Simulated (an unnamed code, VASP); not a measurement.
Two plane-wave programs on InCuO

The input INCAR:

```
SYSTEM = InCuO
PREC = Accurate
ENCUT = 820
EDIFF = 1E-6
ISMEAR = 0
SIGMA = 0.1
LREAL = .False.
LASPH = .True.
NELM = 200
ALGO = Normal
ISIF = 2
LWAVE = .False.
LCHARG = .False.
ISPIN = 2
MAGMOM = 0 1 0
LORBIT = 11
LMAXMIX = 4
GGA = PE
NBANDS = 30
GGA_COMPAT = .False.
```

The input KPOINTS:

```
Automatic mesh
0
Gamma
  6 6 4
  0 0 0
```

POSCAR

```
InCuO
1.0
    2.8988046700      0.0000000000      0.0000000000
    0.0000000000      2.8988046700      0.0000000000
    0.0000000000      0.0000000000      6.3977640500
In Cu O
1 1 1
Direct
    0.0000000000      0.0000000000      0.0000000000
    0.5000000000      0.5000000000      0.5000000000
    0.0000000000      0.0000000000      0.5000000000
```

Input for the unnamed code:

```yaml
crystal:
  lattice:
    - [2.89880467, 0.0, 0.0]
    - [0.0, 2.89880467, 0.0]
    - [0.0, 0.0, 6.39776405]
  atoms:
    - { symbol: In, position: [0.0, 0.0, 0.0] }
    - { symbol: Cu, position: [0.5, 0.5, 0.5], spin: 1.0 }
    - { symbol: O, position: [0.0, 0.0, 0.5] }
basis:
  ecutwfc: 420
kpoints:
  mp_grid: { grid: [6, 6, 4] }
hamiltonian:
  xc: pbe
scf:
  occupations: { method: gaussian, width: 0.1 }
  lower_state_search: "off"
output:
  forces: true
  stress: true
  eigenvalues: true
  populations: true
magnetization:
  spin_polarized: true
```

Alike in both runs: task single point; functional PBE; k mesh 6 × 6 × 4; occupations gaussian, width 0.1 eV; collinear spin.

```csv
,VASP,unnamed code
version,VASP 6.6.1,unnamed code
potentials or method,"VASP PAW PBE potentials, release 64 (In_d, Cu_sv_GW, O)","scalar-relativistic, plane waves, PAW"
plane-wave cutoff (eV),820,420
valence electrons in the cell,38,38
```

VASP gave:

| Property | Result |
| --- | --- |
| gap on the k mesh at the Fermi level (eV) | none |
| pressure (GPa) | -3.5 |
| traceless stress, the component that is largest in VASP (GPa) | -3.22 |
| net moment per atom (μB) | 0.00 |

Task: What did the unnamed code give for the same quantities?

Result: gap on the k mesh at the Fermi level (eV): none; pressure (GPa): -3.0; traceless stress, the component that is largest in VASP (GPa): -3.19; net moment per atom (μB): 0.00.

A gap of «none» marks a metal or a gap that the smearing closes. With one functional, cell and mesh, what is left measures potentials, basis and numerics. The unnamed code's warnings: seeded moment not kept.

The k mesh is coarse, so the values compare programs but aren't converged.

How long it took:

- unnamed code: 3.8 s of wall time on 1 thread of an AMD EPYC 9R45 (Zen 5), started by `dft run input.yaml --threads 1 --pin off --max-ram 2560MiB --backend cpu --events-out ev --progress --plain --runs-dir out`.

Each time is that of a single run on a host shared with other jobs, which can slow it. A time includes anything else that the run computed. The unnamed code was a development build.
